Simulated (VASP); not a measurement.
# Nb3MoS8 (P-6m2) in VASP: single point with PBE

Aim: the single point of Nb3MoS8 with PBE.

Program: VASP 6.6.1. These are calculated values, not measurements. Logs are shortened: lines on timing, memory, paths and dates and some standing lists are left out, and cuts for length are marked.

**1. The cell of the first run**

It takes space group P-6m2 (No. 187, hexagonal). Conventional cell: a = 3.308 Å, b = 3.308 Å, c = 29.587 Å, α = 90.00°, β = 90.00°, γ = 120.00°. Nb (site symmetry 3m) has 6 S at 2.47 to 2.48 Å and 6 Nb at 3.31 Å within 3.4 Å. Within 3.4 Å of Nb (site symmetry -6m2) lie 6 S at 2.48 Å and 6 Nb at 3.31 Å. Within 3.4 Å of Mo (site symmetry -6m2) lie 6 S at 2.44 Å and 6 Mo at 3.31 Å. Within 3.4 Å of S (site symmetry 3m) lie 3 Nb at 2.47 Å and 7 S at 3.15 to 3.31 Å. Within 3.4 Å of S (site symmetry 3m) lie 3 Nb at 2.48 Å and 7 S at 3.15 to 3.31 Å. Within 3.4 Å of S (site symmetry 3m) lie 3 Nb at 2.48 Å and 7 S at 3.15 to 3.31 Å. Within 3.4 Å of S (site symmetry 3m) lie 3 Mo at 2.44 Å and 7 S at 3.05 to 3.31 Å.

**2. Single point, PBE**

The input, INCAR:

```
  ALGO = Normal
  EDIFF = 1E-6
  ENCUT = 500
  GGA = PE
  GGA_COMPAT = False
  ISIF = 2
  ISMEAR = 0
  LASPH = True
  LCHARG = False
  LREAL = False
  LWAVE = False
  NBANDS = 62
  NELM = 120
  PREC = Accurate
  SIGMA = 0.2
```

The input, KPOINTS:

```
k-points
0
Gamma
  6 6 1
```

The input, POSCAR:

```
Nb3MoS8
1.0
    3.3079377848      0.0000000000      0.0000000000
   -1.6539688924      2.8647581557      0.0000000000
    0.0000000000      0.0000000000     29.5867734506
Nb Mo S
3 1 8
Direct
    0.6666666667      0.3333333333      0.7500449352
    0.6666666667      0.3333333333      0.2499550648
    0.3333333333      0.6666666667      0.0000000000
    0.3333333333      0.6666666667      0.5000000000
    0.0000000000      0.0000000000      0.8032386407
    0.0000000000      0.0000000000      0.3031954143
    0.0000000000      0.0000000000      0.6968045857
    0.0000000000      0.0000000000      0.1967613593
    0.0000000000      0.0000000000      0.0532193795
    0.0000000000      0.0000000000      0.5515000648
    0.0000000000      0.0000000000      0.9467806205
    0.0000000000      0.0000000000      0.4484999352
```

Potentials or basis: VASP PAW PBE potentials, release 64 (Nb_sv, Mo_sv, S).

Launch:

```bash
$ cat potpaw_PBE.64/Nb_sv/POTCAR potpaw_PBE.64/Mo_sv/POTCAR potpaw_PBE.64/S/POTCAR > POTCAR
$ mpirun -np 1 vasp_std > vasp.out
```

OUTCAR:

```text
EDIFF = 1E-6
   ENCUT = 500
   GGA = PE
   ISIF = 2
   ISMEAR = 0
   LASPH = True
   LREAL = False
   NELM = 120
   PREC = Accurate

 ion  position               nearest neighbor table
   1  0.667  0.333  0.750-   5 2.47   5 2.47   5 2.47   7 2.48   7 2.48   7 2.48
   2  0.667  0.333  0.250-   8 2.47   8 2.47   8 2.47   6 2.48   6 2.48   6 2.48
   3  0.333  0.667  0.000-   9 2.48  11 2.48   9 2.48  11 2.48   9 2.48  11 2.48
   4  0.333  0.667  0.500-  10 2.44  12 2.44  10 2.44  12 2.44  10 2.44  12 2.44
   5  0.000  0.000  0.803-   1 2.47   1 2.47   1 2.47
   6  0.000  0.000  0.303-   2 2.48   2 2.48   2 2.48
   7  0.000  0.000  0.697-   1 2.48   1 2.48   1 2.48
   8  0.000  0.000  0.197-   2 2.47   2 2.47   2 2.47
   9  0.000  0.000  0.053-   3 2.48   3 2.48   3 2.48
  10  0.000  0.000  0.552-   4 2.44   4 2.44   4 2.44
  11  0.000  0.000  0.947-   3 2.48   3 2.48   3 2.48
  12  0.000  0.000  0.448-   4 2.44   4 2.44   4 2.44

  LATTYP: Found a hexagonal cell.
 ALAT       =     3.3079377848
 C/A-ratio  =     8.9441747020

  Lattice vectors:

 A1 = (   3.3079377848,   0.0000000000,   0.0000000000)
 A2 = (  -1.6539688924,   2.8647581557,   0.0000000000)
 A3 = (   0.0000000000,   0.0000000000,  29.5867734506)

Analysis of symmetry for initial positions (statically):
=====================================================================
 Subroutine PRICEL returns:
 Original cell was already a primitive cell.

 Routine SETGRP: Setting up the symmetry group for a
 hexagonal supercell.

 Subroutine GETGRP returns: Found 12 space group operations
 (whereof 12 operations were pure point group operations)
 out of a pool of 24 trial point group operations.

The static configuration has the point symmetry D_3h.

Analysis of symmetry for dynamics (positions and initial velocities):
=====================================================================
 Subroutine PRICEL returns:
 Original cell was already a primitive cell.

 Routine SETGRP: Setting up the symmetry group for a
 hexagonal supercell.

 Subroutine GETGRP returns: Found 12 space group operations
 (whereof 12 operations were pure point group operations)
 out of a pool of 24 trial point group operations.

The dynamic configuration has the point symmetry D_3h.

 Subroutine INISYM returns: Found 12 space group operations
 (whereof 12 operations are pure point group operations),
 and found     1 'primitive' translations

----------------------------------------------------------------------------------------

                                     Primitive cell

  volume of cell :     280.3773

  direct lattice vectors                    reciprocal lattice vectors
     3.307937785  0.000000000  0.000000000     0.302303146  0.174534803  0.000000000
    -1.653968892  2.864758156  0.000000000     0.000000000  0.349069606  0.000000000
     0.000000000  0.000000000 29.586773451     0.000000000  0.000000000  0.033798887

  length of vectors
     3.307937785  3.307937785 29.586773451     0.349069606  0.349069606  0.033798887

  position of ions in fractional coordinates (direct lattice)
     0.666666667  0.333333333  0.750044935
     0.666666667  0.333333333  0.249955065
     0.333333333  0.666666667  0.000000000
     0.333333333  0.666666667  0.500000000
     0.000000000  0.000000000  0.803238641
     0.000000000  0.000000000  0.303195414
     0.000000000  0.000000000  0.696804586
     0.000000000  0.000000000  0.196761359
     0.000000000  0.000000000  0.053219379
     0.000000000  0.000000000  0.551500065
     0.000000000  0.000000000  0.946780621
     0.000000000  0.000000000  0.448499935

  ion indices of the primitive-cell ions
   primitive index   ion index
                 1           1
                 2           2
                 3           3
                 4           4
                 5           5
                 6           6
                 7           7
                 8           8
                 9           9
                10          10
                11          11
                12          12

----------------------------------------------------------------------------------------

 KPOINTS: k-points

Automatic generation of k-mesh.
 Grid dimensions read from file:
 generate k-points for:    6    6    1

 Generating k-lattice:

  Cartesian coordinates                     Fractional coordinates (reciprocal lattice)
     0.050383858  0.029089134  0.000000000     0.166666667  0.000000000  0.000000000
     0.000000000  0.058178268  0.000000000     0.000000000  0.166666667  0.000000000
     0.000000000  0.000000000  0.033798887     0.000000000  0.000000000  1.000000000

  Length of vectors
     0.058178268  0.058178268  0.033798887

  Shift w.r.t. Gamma in fractional coordinates (k-lattice)
     0.000000000  0.000000000  0.000000000

 Subroutine IBZKPT returns following result:
 ===========================================

 Found      7 irreducible k-points:

 Following reciprocal coordinates:
            Coordinates               Weight
  0.000000  0.000000  0.000000      1.000000
  0.166667  0.000000  0.000000      6.000000
  0.333333  0.000000  0.000000      6.000000
  0.500000  0.000000  0.000000      3.000000
  0.166667  0.166667  0.000000      6.000000
  0.333333  0.166667  0.000000     12.000000
  0.333333  0.333333  0.000000      2.000000
   k-points           NKPTS =      7   k-points in BZ     NKDIM =      7   number of bands    NBANDS=     62
   number of dos      NEDOS =    301   number of ions     NIONS =     12
   total plane-waves  NPLWV = 124416
   dimension x,y,z NGX =    24 NGY =   24 NGZ =  216
   dimension x,y,z NGXF=    48 NGYF=   48 NGZF=  432
   ions per type =               3   1   8
   NGX,Y,Z   is equivalent  to a cutoff of  12.06, 12.06, 12.14 a.u.
   NGXF,Y,Z  is equivalent  to a cutoff of  24.12, 24.12, 24.27 a.u.
 SYSTEM =  unknown system
   PREC   = accura    normal or accurate (medium, high low for compatibility)
   ISTART =      0    job   : 0-new  1-cont  2-samecut
   ICHARG =      2    charge: 1-file 2-atom 10-const
   ISPIN  =      1    spin polarized calculation?
   LNONCOLLINEAR =      F non collinear calculations
   LSORBIT =      F    spin-orbit coupling
   LASPH  =      T    aspherical Exc in radial PAW
   ENCUT  =  500.0 eV  36.75 Ry    6.06 a.u.   6.03  6.03 53.94*2*pi/ulx,y,z
   NELM   =    120;   NELMIN=  2; NELMDL= -5     # of ELM steps
   EDIFF  = 0.1E-05   stopping-criterion for ELM
   LREAL  =      F    real-space projection
   EDIFFG = 0.1E-04   stopping-criterion for IOM
   NSW    =      0    number of steps for IOM
   IBRION =     -1    ionic relax: 0-MD 1-quasi-New 2-CG
   NFREE  =      0    steps in history (QN), initial steepest desc. (CG)
   ISIF   =      2    stress and relaxation
   ISYM   =      2    0-nonsym 1-usesym 2-fastsym
   POTIM  = 0.5000    time-step for ionic-motion
   TEBEG  =    0.0;   TEEND  =   0.0 temperature during run
   PSTRESS=    0.0 pullay stress
   NELECT =     101.0000    total number of electrons
   NUPDOWN=      -1.0000    fix difference up-down
   EMIN   =  10.00;   EMAX   =-10.00  energy-range for DOS
   EFERMI =   0.00;   METHOD = LEGACY
   ISMEAR =     0;   SIGMA  =   0.20  broadening in eV -4-tet -1-fermi 0-gaus
   EFERMI_NEDOS =   21; number of points for ismear=-14 and -15
   IALGO  =     38    algorithm
   IMIX   =      4    mixing-type and parameters
     AMIX     =   0.40;   BMIX     =  1.00
     AMIX_MAG =   1.60;   BMIX_MAG =  1.00
  volume/ion in A,a.u.               =      23.36       157.67
  Fermi-wavevector in a.u.,A,eV,Ry     =   1.164844  2.201235 18.461212  1.356861
  Thomas-Fermi vector in A             =   2.301377
   LORBIT       =      0    0 simple, 1 ext, 2 COOP (PROOUT), +10 PAW based schemes
   GGA     = PE    functional components
   LHFCALC =     F    Hartree Fock is set to
   AEXX    =    0.0000 exact exchange contribution
   IVDW    =     0    specifies the selected vdW correction
   LEPSILON=     F    determine dielectric tensor
   LRPA    =     F    only Hartree local field effects (RPA)
 non-spin polarized calculation
 Gauss-broadening in eV      SIGMA  =   0.20
  energy-cutoff  :      500.00
  volume of cell :      280.38
 maximum number of plane-waves:      7206
   NGX = 13   NGY = 13   NGZ =107

 number of electron     100.9999975 magnetization

 Free energy of the ion-electron system (eV)
  ---------------------------------------------------
  ext. energy  EPLUGINS =         0.00000000
  ---------------------------------------------------
  free energy    TOTEN  =       -86.69798656 eV

  energy without entropy =      -86.52429527  energy(sigma->0) =      -86.61114092

 E-fermi :   4.2033     XC(G=0):  -9.1013

 val. band max:        4.1351227908   @ k =   0.0000   0.0000   0.0000
 cond. band min:       4.2355322115   @ k =   0.3333   0.1667   0.0000
 fundamental gap:      0.1004094207
 Fermi energy:         4.2032620432

 k-point     1 :       0.0000    0.0000    0.0000
  band No.  band energies     occupation
      1     -57.2323      2.00000
      2     -50.7310      2.00000
      3     -50.7299      2.00000
      4     -50.7299      2.00000
      5     -31.3034      2.00000
      6     -31.2156      2.00000
[... 54 lines left out ...]
     61       7.3238      0.00000
     62       7.3782      0.00000

 k-point     2 :       0.1667    0.0000    0.0000
  band No.  band energies     occupation
      1     -57.2268      2.00000
      2     -50.7212      2.00000
      3     -50.7202      2.00000
      4     -50.7202      2.00000
      5     -31.2912      2.00000
      6     -31.2792      2.00000
[... 54 lines left out ...]
     61       7.1640      0.00000
     62       7.1768      0.00000

 k-point     3 :       0.3333    0.0000    0.0000
  band No.  band energies     occupation
      1     -57.2156      2.00000
      2     -50.7017      2.00000
      3     -50.7006      2.00000
      4     -50.7006      2.00000
      5     -31.4044      2.00000
      6     -31.2668      2.00000
[... 54 lines left out ...]
     61       7.3612      0.00000
     62       7.6213      0.00000

 k-point     4 :       0.5000    0.0000    0.0000
  band No.  band energies     occupation
      1     -57.2101      2.00000
      2     -50.6918      2.00000
      3     -50.6908      2.00000
      4     -50.6908      2.00000
      5     -31.4660      2.00000
      6     -31.2740      2.00000
[... 54 lines left out ...]
     61       7.7249      0.00000
     62       7.8662      0.00000

 k-point     5 :       0.1667    0.1667    0.0000
  band No.  band energies     occupation
      1     -57.2184      2.00000
      2     -50.7066      2.00000
      3     -50.7055      2.00000
      4     -50.7055      2.00000
      5     -31.3617      2.00000
      6     -31.2729      2.00000
[... 54 lines left out ...]
     61       7.3690      0.00000
     62       7.4055      0.00000

 k-point     6 :       0.3333    0.1667    0.0000
  band No.  band energies     occupation
      1     -57.2101      2.00000
      2     -50.6919      2.00000
      3     -50.6908      2.00000
      4     -50.6908      2.00000
      5     -31.4349      2.00000
      6     -31.3060      2.00000
[... 54 lines left out ...]
     61       7.7620      0.00000
     62       8.0288      0.00000

 k-point     7 :       0.3333    0.3333    0.0000
  band No.  band energies     occupation
      1     -57.2073      2.00000
      2     -50.6870      2.00000
      3     -50.6859      2.00000
      4     -50.6859      2.00000
      5     -31.4063      2.00000
      6     -31.3735      2.00000
[... 54 lines left out ...]
     61       8.0381      0.00000
     62       8.2726      0.00000

------------------------ aborting loop because EDIFF is reached ----------------------------------------

  FORCE on cell =-STRESS in cart. coord.  units (eV):
  Direction    XX          YY          ZZ          XY          YZ          ZX
  --------------------------------------------------------------------------------------
  -------------------------------------------------------------------------------------
  Total       -0.3155802     -0.3155802     -0.2792759      0.0000000      0.0000000      0.0000000
  in kB       -1.8033391     -1.8033391     -1.5958835      0.0000000      0.0000000      0.0000000
  external PRESSURE =      -1.7341873 kB  Pullay stress =       0.0000000 kB

 VOLUME and BASIS-vectors are now :
 -----------------------------------------------------------------------------
  energy-cutoff  :      500.00
  volume of cell :      280.38
      direct lattice vectors                 reciprocal lattice vectors
     3.307937785  0.000000000  0.000000000     0.302303146  0.174534803  0.000000000
    -1.653968892  2.864758156  0.000000000     0.000000000  0.349069606  0.000000000
     0.000000000  0.000000000 29.586773451     0.000000000  0.000000000  0.033798887

 POSITION                                       TOTAL-FORCE (eV/Angst)
 -----------------------------------------------------------------------------------
      1.65397      0.95492     22.19141        -0.000000      0.000000      0.003539
      1.65397      0.95492      7.39536         0.000000      0.000000     -0.003539
     -0.00000      1.90984      0.00000         0.000000      0.000000      0.000000
     -0.00000      1.90984     14.79339        -0.000000     -0.000000      0.000000
      0.00000      0.00000     23.76524         0.000000      0.000000     -0.013023
      0.00000      0.00000      8.97057        -0.000000      0.000000     -0.010051
      0.00000      0.00000     20.61620         0.000000      0.000000      0.010051
      0.00000      0.00000      5.82153         0.000000     -0.000000      0.013023
      0.00000      0.00000      1.57459         0.000000      0.000000     -0.009666
      0.00000      0.00000     16.31711         0.000000      0.000000     -0.011013
      0.00000      0.00000     28.01218         0.000000      0.000000      0.009666
      0.00000      0.00000     13.26967        -0.000000      0.000000      0.011013
 -----------------------------------------------------------------------------------
    total drift:                                0.000000     -0.000000      0.000000

  FREE ENERGIE OF THE ION-ELECTRON SYSTEM (eV)
  ---------------------------------------------------
  free  energy   TOTEN  =       -86.6979865635 eV

  energy  without entropy=      -86.5242952666  energy(sigma->0) =      -86.61114092
```

Run time: 3.4 min. Hardware: 1 thread of Intel Xeon Platinum 8488C (Sapphire Rapids), shared host; peak memory 0.39 GiB.

Results:

```yaml
Free_energy: -86.6980 eV
Pressure: -0.2 GPa
Largest_force: 0.013 eV/Å
Band_gap_on_the_k_mesh: zero (an odd number of electrons rules out a gap without spin polarisation)
```

Forces on the atoms (eV/Å):
```
Nb   0.000  0.000  0.004
Nb   0.000  0.000 -0.004
Nb   0.000  0.000  0.000
Mo   0.000  0.000  0.000
S    0.000  0.000 -0.013
S    0.000  0.000 -0.010
S    0.000  0.000  0.010
S    0.000  0.000  0.013
S    0.000  0.000 -0.010
S    0.000  0.000 -0.011
S    0.000  0.000  0.010
S    0.000  0.000  0.011
```

Caveat: the k points lie up to 0.37 Å⁻¹ apart, too coarse for converged energies and pressures of a metal; this functional lacks dispersion, which binds the layers, so the pressure and a relaxed spacing across them are unreliable.
